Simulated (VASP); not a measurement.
Bi: single point with r2SCAN

The system is Bi.

```xyz
2
Lattice="3.4344 -3.0535 0.0014 3.4344 3.0535 0.0014 -1.2394 0.0000 3.0907" Properties=species:S:1:pos:R:3 pbc="T T T"
Bi    4.1327    0.0000    2.6489
Bi    1.4968    0.0000    0.4446
```

```yaml
Program: VASP 6.6.1
Task: single point
Functional: r2SCAN
Potentials_or_basis: VASP PAW PBE potentials, release 64 (Bi_d)
Cutoff: 520 eV
k_mesh: 6 × 6 × 9
Occupations: fermi-dirac, width 0.05 eV
Spin: no spin polarisation
Dipole_correction: no
Further_INCAR_settings: ALGO = Normal; EDIFF = 1e-07; NBANDS = 22
```

| Item | Value |
| --- | --- |
| Pressure | 1.9 GPa |
| Largest force | 0.007 eV/Å |
| Band gap on the k mesh | zero (bands 15 and 16 overlap by 5.26 eV) |

Forces on the atoms (eV/Å):
```
Bi  -0.006  0.000 -0.002
Bi   0.006  0.000  0.002
```

Levels at points of the mesh, in eV from the Fermi level:
| k point | band 13 | band 14 | band 15 | band 16 | band 17 | band 18 |
| --- | --- | --- | --- | --- | --- | --- |
| (0.00, 0.00, 0.00) | -3.52 | -3.12 | 3.00 | 3.27 | 4.34 | 4.35 |
| (0.50, 0.00, 0.00) | -1.41 | -0.92 | -0.67 | -0.60 | 3.53 | 4.88 |
| (0.50, 0.50, 0.00) | -5.49 | -5.45 | 3.17 | 4.20 | 5.78 | 6.35 |

Wall time 4.4 min on 1 thread of AMD EPYC 9R45 96-Core Processor (Zen 5), on a shared host, peak memory 0.23 GiB.

Caveat: the PAW data sets were made with another functional, which shifts forces and pressure a little; spin-orbit coupling is left out, which moves the levels of the heavy elements.
